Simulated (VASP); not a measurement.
CuPt2: relaxation of cell and atoms with PBE

CuPt2:

```
Cu Pt
1.0
     3.51198    0.00000    0.00000
    -1.75599    3.04147    0.00000
     0.00000    0.00000    3.79201
Cu Pt
1 2
Direct
  0.00000 0.00000 0.00000
  0.33333 0.66667 0.50000
  0.66667 0.33333 0.50000
```

```yaml
Program: VASP 6.6.1
Task: relaxation of cell and atoms
Functional: PBE
Potentials_or_basis: VASP PAW PBE potentials, release 64 (Cu, Pt)
Cutoff: 600 eV
k_mesh: 6 × 6 × 4
Occupations: gaussian, width 0.1 eV
Spin: no spin polarisation
Dipole_correction: no
Further_INCAR_settings: ALGO = Normal; EDIFF = 1e-07; IBRION = 2; EDIFFG = -0.04; NSW = 90; ISIF = 3
```

| Property | Result |
| --- | --- |
| Relaxed volume | 15.05 Å³/atom |
| Relaxed cell | a = 4.442 Å, b = 4.442 Å, c = 2.643 Å, α = 90.00°, β = 90.00°, γ = 120.00° |
| Space group after relaxing (to 0.1 Å) | P6/mmm (No. 191) |
| Pressure after relaxing | 0.1 GPa |
| Band gap on the k mesh | zero (an odd number of electrons rules out a gap without spin polarisation) |

Stress tensor (GPa, compression positive):
```
0.07 0.00 0.00
0.00 0.07 0.00
0.00 0.00 0.22
```

Final structure:
```cif
data_structure
_symmetry_space_group_name_H-M 'P 1'
_symmetry_Int_Tables_number 1
_cell_length_a 4.4421
_cell_length_b 4.4421
_cell_length_c 2.6429
_cell_angle_alpha 90.000
_cell_angle_beta 90.000
_cell_angle_gamma 120.000
_cell_volume 45.16
loop_
_atom_site_label
_atom_site_type_symbol
_atom_site_fract_x
_atom_site_fract_y
_atom_site_fract_z
_atom_site_occupancy
Cu1 Cu 0.00000 0.00000 0.00000 1
Pt1 Pt 0.33333 0.66667 0.50000 1
Pt2 Pt 0.66667 0.33333 0.50000 1
```

Levels at points of the mesh, in eV from the Fermi level:
| k point | band 12 | band 13 | band 14 | band 15 | band 16 | band 17 | band 18 | band 19 |
| --- | --- | --- | --- | --- | --- | --- | --- | --- |
| (0.00, 0.00, 0.00) | -1.90 | -1.79 | -1.79 | -0.07 | -0.07 | 4.26 | 5.51 | 5.51 |
| (0.50, 0.00, 0.00) | -1.55 | -1.21 | -0.54 | -0.32 | -0.10 | -0.05 | -0.05 | 5.40 |
| (0.00, 0.00, 0.50) | -1.46 | -0.93 | -0.93 | -0.18 | 1.51 | 2.89 | 8.19 | 8.67 |
| (0.50, 0.00, 0.50) | -1.29 | -1.15 | -0.65 | 0.66 | 2.21 | 2.90 | 4.83 | 5.07 |

It took 11 min on 1 thread of Intel Xeon 8481C (shared host), peak memory 0.2 GiB.

Caveat: the k points lie up to 0.59 Å⁻¹ apart in the final cell, too coarse for converged energies and pressures of a metal; a cell axis changed by over 15 % at a fixed basis, so the end point is rough; spin-orbit coupling is left out, which moves the levels of the heavy elements.
